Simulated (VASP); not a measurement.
Cr: single point with PBE

The system is Cr.

```
CELL_PARAMETERS angstrom
-1.44195 1.44195 1.44195
1.44195 -1.44195 1.44195
1.44195 1.44195 -1.44195
ATOMIC_POSITIONS crystal
Cr 0.00000 0.00000 0.00000
```

```
Program             : VASP 6.6.1
Task                : single point
Functional          : PBE
Potentials or basis : VASP PAW PBE potentials, release 64 (Cr_pv)
Cutoff              : 520 eV
k mesh              : 20 × 20 × 20
Occupations         : gaussian, width 0.1 eV
Spin                : no spin polarisation
```

```
Pressure               : -9.5 GPa
Band gap on the k mesh : zero (band 6 reaches 12.76 eV, above the bottom of band 7 at 9.58 eV)
```

Levels at points of the mesh, in eV from the Fermi level:
```
           k point  band 4  band 5  band 6  band 7  band 8  band 9
(0.00, 0.00, 0.00)   -7.73   -0.88   -0.88   -0.88    1.08    1.08
(0.50, 0.00, 0.00)   -4.26   -2.35    1.01    1.07    1.39    2.67
(0.50, 0.50, 0.50)   -4.10   -4.10    2.30    2.30    2.30    7.07
```

It took 26 s on 1 thread of Intel Xeon 6975P-C (shared host), peak memory 0.15 GiB.

Caveat: the run has no spin polarisation. Spin polarisation is off, so any magnetic state and its effect on volume and gap are missing.
